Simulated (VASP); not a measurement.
La2Ni2I:

```
I La Ni
1.0
     4.13592    0.00000    0.00000
    -2.06796    3.58181    0.00000
     0.00000    0.00000    8.88835
I La Ni
1 2 2
Direct
  0.66667 0.33333 0.50000
  0.00000 0.00000 0.20769
  0.00000 0.00000 0.79231
  0.33333 0.66667 0.00000
  0.66667 0.33333 0.00000
```

| Item | Value |
| --- | --- |
| Program | VASP 6.6.1 |
| Task | relaxation of cell and atoms |
| Functional | PBEsol |
| Potentials or basis | VASP PAW PBE potentials, release 64 (I, La, Ni) |
| Cutoff | 600 eV |
| k mesh | 9 × 9 × 4 |
| Occupations | gaussian, width 0.05 eV |
| Spin | no spin polarisation |

At the start: pressure -3.1 GPa; volume 26.33 Å³/atom.

Task: Where does the relaxation end?

Result: Over 14 steps the energy falls by 14.6 meV/atom and the volume is 24.88 Å³/atom (-5.5 %); space group P-6m2 (No. 187, to 0.1 Å) before and after.

Step by step:
```tsv
step	energy change (eV)	largest force (eV/Å)	pressure (GPa)	volume (Å³)
1	0.0000	0.0848	-3.12	131.67
2	-0.0462	0.4552	1.89	122.15
3	-0.0649	0.2623	-0.02	125.33
4	-0.0698	0.1548	-0.02	124.93
5	-0.0725	0.0055	0.03	124.35
6	-0.0731	0.0001	-0.01	124.39
7	-0.0731	0.0075	-0.10	124.41
8	-0.0731	0.0037	-0.04	124.41
9	-0.0731	0.0061	0.12	124.41
10	-0.0731	0.0026	-0.09	124.41
11	-0.0730	0.0138	0.11	124.07
12	-0.0731	0.0005	0.12	124.32
13	-0.0731	0.0022	0.03	124.37
14	-0.0731	0.0029	0.00	124.38
```

Final structure:
```cif
data_structure
_symmetry_space_group_name_H-M 'P 1'
_symmetry_Int_Tables_number 1
_cell_length_a 4.0642
_cell_length_b 4.0642
_cell_length_c 8.6950
_cell_angle_alpha 90.000
_cell_angle_beta 90.000
_cell_angle_gamma 120.000
_cell_volume 124.38
loop_
_atom_site_label
_atom_site_type_symbol
_atom_site_fract_x
_atom_site_fract_y
_atom_site_fract_z
_atom_site_occupancy
I1 I 0.66667 0.33333 0.50000 1
La1 La 0.00000 0.00000 0.21094 1
La2 La 0.00000 0.00000 0.78906 1
Ni1 Ni 0.33333 0.66667 0.00000 1
Ni2 Ni 0.66667 0.33333 0.00000 1
```

Caveat: the PAW data sets were made with another functional, which shifts forces and pressure a little; the run has no spin polarisation.

The PBEsol cell relaxation behind this (5 atoms in its input) needed 21 min of wall time on one MPI rank of Intel Xeon 6975P-C (Granite Rapids). The command was `mpirun -np 1 vasp_std > vasp.out`. The host was shared with other jobs.
